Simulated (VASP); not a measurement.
# TiSi12N16 (a cell with a defect) in VASP: settings compared, part 2 of 2

VASP 6.6.1. The steps go on from the part before.

## (4) Single point, LDA

INCAR reads:

```
  ALGO = Normal
  EDIFF = 1E-6
  ENCUT = 520
  GGA = CA
  GGA_COMPAT = False
  ISIF = 2
  ISMEAR = -1
  LASPH = True
  LCHARG = True
  LELF = True
  LREAL = False
  LVHAR = True
  LWAVE = False
  NBANDS = 90
  NELM = 120
  PREC = Accurate
  SIGMA = 0.01
```

KPOINTS reads:

```
Automatic mesh
0
Gamma
  1 1 1
  0.25 0.25 0.25
```

POSCAR reads:

```
TiSi12N16
1.0
    7.6633883300      0.0000000000      0.0000000000
   -3.8316941700      6.6366889800      0.0000000000
    0.0000000000      0.0000000000      5.8522780000
Si N Ti
12 16 1
Direct
    0.2321389700      0.8224569000      0.3768739300
    0.4021833300      0.2296253100      0.1291755500
    0.8273796500      0.5960856100      0.1274008500
    0.1748218500      0.4076681600      0.3774673900
    0.5906100400      0.7666664800      0.3743788800
    0.7676510500      0.1708015700      0.1275686100
    0.2299889800      0.8259887900      0.8710503800
    0.4068889100      0.2300223700      0.6243101600
    0.8227119700      0.5889283500      0.6211557400
    0.1705429000      0.4010927100      0.8713098800
    0.5958485800      0.7672351200      0.8694885400
    0.7654530200      0.1742744400      0.6218015200
    0.3325491700      0.6650677300      0.3723862200
    0.6649543600      0.3316421900      0.1269915500
    0.9705282100      0.6627147500      0.3775077100
    0.2867098600      0.9652800700      0.1268386700
    0.6748204800      0.7074041400      0.1245742900
    0.3313797800      0.3028803000      0.3806635000
    0.0323652300      0.3229791700      0.1266328100
    0.6913685100      0.0264328700      0.3769273500
    0.3328895900      0.6652928100      0.8716694500
    0.6649495200      0.3315646700      0.6262590500
    0.9652890500      0.6735429600      0.8718627400
    0.3063091800      0.9703051000      0.6216945800
    0.6660286100      0.6935663600      0.6178395000
    0.3225173200      0.2890832300      0.8742405100
    0.0271463900      0.3337437700      0.6213066600
    0.7108302900      0.0315149600      0.8718389600
   -0.0014607100     -0.0019333600     -0.0007949000
```

Potentials or basis: VASP PAW LDA potentials, release 64 (Si, N, Ti_sv).

Launch:

```bash
cat potpaw_LDA.64/Si/POTCAR potpaw_LDA.64/N/POTCAR potpaw_LDA.64/Ti_sv/POTCAR > POTCAR
mpirun -np 1 vasp_std > vasp.out
```

Wall time 9.4 min (1 thread of Intel Xeon 8481C, shared host); peak memory 0.39 GiB.

The run converged. Its results:

| Item | Value |
| --- | --- |
| Free energy | -257.0961 eV |
| Pressure | -5.7 GPa |
| Largest force | 0.265 eV/Å |
| Band gap on the k mesh | 0.13 eV |

Forces on the atoms (eV/Å):
```
Si  -0.081 -0.080 -0.003
Si  -0.115 -0.008  0.073
Si  -0.048 -0.102 -0.064
Si   0.069 -0.045 -0.059
Si   0.009 -0.157  0.058
Si   0.111  0.059 -0.108
Si  -0.109 -0.061  0.106
Si  -0.010  0.152 -0.060
Si  -0.064  0.045  0.058
Si   0.050  0.085  0.063
Si   0.096  0.003 -0.076
Si   0.084  0.076  0.003
N   -0.015  0.083  0.039
N    0.079  0.047 -0.041
N    0.025  0.082  0.108
N   -0.041 -0.023 -0.073
N    0.100  0.156  0.019
N    0.107 -0.040 -0.106
N   -0.021 -0.245  0.015
N    0.031  0.225  0.137
N   -0.075 -0.042  0.041
N    0.014 -0.080 -0.039
N    0.016  0.249 -0.012
N   -0.033 -0.225 -0.135
N   -0.104  0.045  0.111
N   -0.094 -0.149 -0.024
N   -0.029 -0.074 -0.112
N    0.045  0.021  0.071
Ti   0.003  0.004  0.008
```

Stress tensor (GPa, compression positive):
```
-8.32 -0.07 -0.04
-0.07 -8.21 -0.43
-0.04 -0.43 -0.57
```

Levels at points of the mesh, in eV from the valence-band top:
| k point | band 67 | band 68 | band 69 | band 70 | band 71 | band 72 | band 73 | band 74 |
| --- | --- | --- | --- | --- | --- | --- | --- | --- |
| (0.25, 0.25, 0.25) | -4.20 | -4.04 | -0.21 | -0.06 | 0.13 | 1.15 | 1.43 | 1.52 |

## (5) Single point, LDA

INCAR reads:

```
PREC = Accurate ; ENCUT = 520
EDIFF = 1E-6 ; ISMEAR = -1
SIGMA = 0.01 ; LREAL = F
LASPH = T ; NELM = 120
ALGO = Normal ; ISIF = 2
LWAVE = F ; LCHARG = F
NELECT = 138.0 ; NBANDS = 90
GGA_COMPAT = F
```

KPOINTS is that of step 4.

POSCAR reads:

```
TiSi12N16
1.0
    7.6633883300      0.0000000000      0.0000000000
   -3.8316941700      6.6366889800      0.0000000000
    0.0000000000      0.0000000000      5.8522780000
Si N Ti
12 16 1
Direct
    0.2297574500      0.8229835400      0.3764533300
    0.4065500600      0.2302147200      0.1285081100
    0.8217150800      0.5916343100      0.1288200200
    0.1765055300      0.4076700200      0.3758032700
    0.5916682500      0.7690304400      0.3761350100
    0.7684650300      0.1763111100      0.1281686600
    0.2348502200      0.8258325300      0.8812139800
    0.4084147600      0.2351043600      0.6234462200
    0.8247362100      0.5894824800      0.6241731600
    0.1734622200      0.4097662500      0.8804781300
    0.5897872500      0.7641712400      0.8811981000
    0.7633847500      0.1734451300      0.6233819800
    0.3329146200      0.6669680500      0.3810677200
    0.6653033000      0.3323301400      0.1236035400
    0.9679542700      0.6655421600      0.3763119400
    0.3008065900      0.9694508300      0.1292566000
    0.6655805400      0.6963825300      0.1290991700
    0.3325886800      0.3028407100      0.3755167000
    0.0302420800      0.3338158000      0.1283444200
    0.6974296900      0.0298302600      0.3753401500
    0.3328942900      0.6669205200      0.8721336500
    0.6653090400      0.3323364300      0.6324182600
    0.9686843100      0.6852825200      0.8764017000
    0.2820210800      0.9699457900      0.6293908800
    0.6854352100      0.7155969800      0.6293790300
    0.3127932500      0.2836877100      0.8752458300
    0.0295286100      0.3139823700      0.6282162600
    0.7161942700      0.0293484300      0.8752370000
   -0.0008836900     -0.0003712200     -0.2474834800
```

Launch:

```bash
cat potpaw_LDA.64/Si/POTCAR potpaw_LDA.64/N/POTCAR potpaw_LDA.64/Ti_sv/POTCAR > POTCAR
mpirun -np 1 vasp_std > vasp.out
```

Wall time 9.7 min (1 thread of Intel Xeon 8481C, shared host); peak memory 0.39 GiB.

The run converged. Its results:

| Quantity | Value |
| --- | --- |
| Free energy | -277.2385 eV |
| Largest force | 0.229 eV/Å |

Forces on the atoms (eV/Å):
```
Si  -0.086 -0.137 -0.003
Si  -0.013  0.047 -0.032
Si   0.010 -0.055  0.037
Si  -0.007  0.050 -0.033
Si   0.011 -0.039  0.032
Si   0.081  0.136  0.005
Si  -0.093 -0.066  0.039
Si  -0.001  0.059 -0.004
Si   0.003 -0.007 -0.006
Si  -0.005  0.011  0.001
Si   0.001 -0.059 -0.001
Si   0.093  0.064 -0.040
N   -0.041 -0.019  0.043
N    0.043  0.017 -0.046
N    0.093  0.092  0.001
N    0.042 -0.074 -0.048
N   -0.017  0.023 -0.036
N    0.015 -0.019  0.037
N   -0.087 -0.093 -0.005
N   -0.043  0.069  0.049
N   -0.010  0.001  0.109
N    0.011  0.000 -0.104
N    0.003  0.172 -0.150
N   -0.090 -0.074  0.059
N    0.032  0.130  0.056
N   -0.033 -0.131 -0.050
N   -0.002 -0.170  0.154
N    0.091  0.071 -0.058
Ti  -0.001  0.000 -0.007
```

Levels at points of the mesh, in eV from the Fermi level:
| k point | band 67 | band 68 | band 69 | band 70 | band 71 | band 72 |
| --- | --- | --- | --- | --- | --- | --- |
| (0.25, 0.25, 0.25) | -2.80 | -2.64 | 0.00 | 0.03 | 0.21 | 1.61 |

Caveat: the k points lie up to 0.54 Å⁻¹ apart; the cell carries a net charge on a neutralising background, which shifts energy and pressure; the cell is charged against a uniform background, so pressure and absolute levels hang on convention.

## (6) The runs side by side

| level | potentials or basis | cell | gap on the mesh (eV) | pressure (GPa) | largest force (eV/Å) |
| --- | --- | --- | --- | --- | --- |
| PBEsol | VASP PAW PBE potentials, release 64 (Si, N, Ti_sv) | as given, atomic positions A | 0.27 | -0.7 | 0.25 |
| PBEsol | VASP PAW PBE potentials, release 64 (Si, N, Ti_sv) | as given, atomic positions B | 0.29 | -0.6 | 0.25 |
| LDA | VASP PAW LDA potentials, release 64 (Si, N, Ti_sv) | as given, atomic positions A | 0.13 | -5.7 | 0.27 |

Alike in all rows: task single point; no spin polarisation; k mesh 1 × 1 × 1, shifted; cutoff (eV) 520; smearing fermi-dirac 0.01 eV.

Caveats: the PAW data sets were made with another functional, which shifts forces and pressure a little (at least some runs).

Total energies depend on the potentials used, so only differences within one code and one set of settings carry meaning.
